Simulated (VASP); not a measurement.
Set up this calculation in VASP 6.6.1, as the native input.

```yaml
Task: single point
Functional: PBEsol
Potentials_or_basis: VASP PAW PBE potentials, release 64 (Be, C, H)
Cutoff: 520 eV
k_mesh: 5 × 4 × 1
Occupations: gaussian, width 0.05 eV
Spin: no spin polarisation
Dipole_correction: no
Further_INCAR_settings: LREAL = Auto; ALGO = Normal; EDIFF = 1e-06; NBANDS = 36
```

The structure of Be18HC lies in POSCAR:

```
Be18HC
1.0
    4.5800000000      0.0000000000      0.0000000000
    3.4350000000      5.9495950000      0.0000000000
    0.0000000000      0.0000000000     16.5884300000
Be C H
18 1 1
Direct
    0.0000000000      0.0000000000      0.0602829804
    0.5000000000      0.0000000000      0.0602829804
    0.0000000420      0.3333332773      0.0602829804
    0.5000000420      0.3333332773      0.0602829804
    0.0000000840      0.6666665546      0.0602829804
    0.5000000840      0.6666665546      0.0602829804
   -0.1703369644      0.2225005231      0.1705438670
    0.3181258714      0.2349183432      0.1710609744
   -0.1720530567      0.5541278020      0.1668868000
    0.3167323411      0.5562287853      0.1680609316
   -0.1476531239      0.8915625349      0.1698389781
    0.3619505904      0.8876533613      0.1846589460
    0.0421419175      0.0059246050      0.2905565506
    0.5228894795      0.0537234887      0.2828957894
   -0.0106974247      0.3432058821      0.2783992216
    0.4723339397      0.3490345141      0.2825470524
   -0.1068595686      0.6990907784      0.2829387109
    0.4482563034      0.6381595722      0.2806339117
    0.4646806887      0.8545378299      0.3078656027
    1.1945403986      0.5093050872      0.3374328372
```

These files were run (other wordings do the same):

INCAR

```
SYSTEM = Be18HC
PREC = Accurate
ENCUT = 520
EDIFF = 1E-6
ISMEAR = 0
SIGMA = 0.05
LREAL = Auto
LASPH = .True.
NELM = 80
ALGO = Normal
ISIF = 2
LWAVE = .False.
LCHARG = .False.
GGA = PS
NBANDS = 36
```

KPOINTS

```
regular mesh
0
Gamma
  5 4 1
  0 0 0
```

Potentials or basis: VASP PAW PBE potentials, release 64 (Be, C, H).

The run is started by

```sh
$ cat potpaw_PBE.64/Be/POTCAR potpaw_PBE.64/C/POTCAR potpaw_PBE.64/H/POTCAR > POTCAR
$ mpirun -np 1 vasp_std > vasp.out
```

It gave:

```yaml
Largest_force: 0.530 eV/Å
Band_gap_on_the_k_mesh: zero (an odd number of electrons rules out a gap without spin polarisation)
```

Caveat: there is no dipole correction, which matters where the two faces differ; the PAW data sets were made with another functional, which shifts forces and pressure a little.

Wall time 4.5 min on 1 thread of Intel(R) Xeon(R) 6975P-C (Granite Rapids) (shared host), peak memory 0.55 GiB.
